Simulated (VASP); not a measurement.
Set up this calculation in VASP 6.6.1, as the native input.

```
Task                   : single point
Functional             : PBE
Potentials or basis    : VASP PAW PBE potentials, release 64 (Al, Ga_d, N)
Cutoff                 : 600 eV
k mesh                 : 6 × 6 × 4
Occupations            : gaussian, width 0.1 eV
Spin                   : no spin polarisation
Dipole correction      : no
Further INCAR settings : ALGO = Normal; EDIFF = 1e-06; NBANDS = 41
```

The structure of AlGa3N4 lies in POSCAR:

```
AlGa3N4
1.0
    0.0000000000     -2.2350000000     -2.2350000000
    2.2350000000      4.4700000000     -2.2350000000
    4.4700000000     -2.2350000000      2.2350000000
Al Ga N
1 3 4
Direct
    0.7500000000      0.5000000000      0.2500000000
    0.5000000000      0.0000000000      0.5000000000
    0.2500000000      0.5000000000      0.7500000000
    0.0000000000      0.0000000000      0.0000000000
    0.8125000000      0.6250000000      0.9375000000
    0.5625000000      0.1250000000      0.1875000000
    0.3125000000      0.6250000000      0.4375000000
    0.0625000000      0.1250000000      0.6875000000
```

The input as run:

INCAR

```
SYSTEM = AlGa3N4
PREC     = Accurate       ! precision mode
ENCUT    = 600            ! plane-wave cutoff, eV
EDIFF    = 1E-6           ! SCF threshold, eV
ISMEAR   = 0              ! smearing method
SIGMA    = 0.1            ! smearing width, eV
LREAL    = .FALSE.        ! projectors in reciprocal space
LASPH    = .TRUE.         ! aspherical terms in the spheres
NELM     = 120            ! most SCF steps
ALGO     = Normal         ! electronic algorithm
ISIF     = 2              ! what is computed and relaxed
LWAVE    = .FALSE.        ! write WAVECAR
LCHARG   = .FALSE.        ! write CHGCAR
GGA      = PE             ! functional
NBANDS   = 41             ! bands
GGA_COMPAT= .FALSE.
```

KPOINTS

```
Automatic mesh
0
G
  6 6 4
  0 0 0
```

Potentials or basis: VASP PAW PBE potentials, release 64 (Al, Ga_d, N).

Launch:

```bash
$ cat potpaw_PBE.64/Al/POTCAR potpaw_PBE.64/Ga_d/POTCAR potpaw_PBE.64/N/POTCAR > POTCAR
$ mpirun -np 1 vasp_std > vasp.out
```

It gave:

| Quantity | Value |
| --- | --- |
| Pressure | 5.3 GPa |
| Largest force | 1.233 eV/Å |
| Band gap on the k mesh | 2.25 eV |

Caveat: the cell stands under pressure; forces of over 1 eV/Å act on the atoms, so gaps and moduli don't describe the material at rest.

It took 3.3 min on 1 thread of Oxide Virtual Turin-like Processor, with other jobs on the host, peak memory 0.32 GiB.
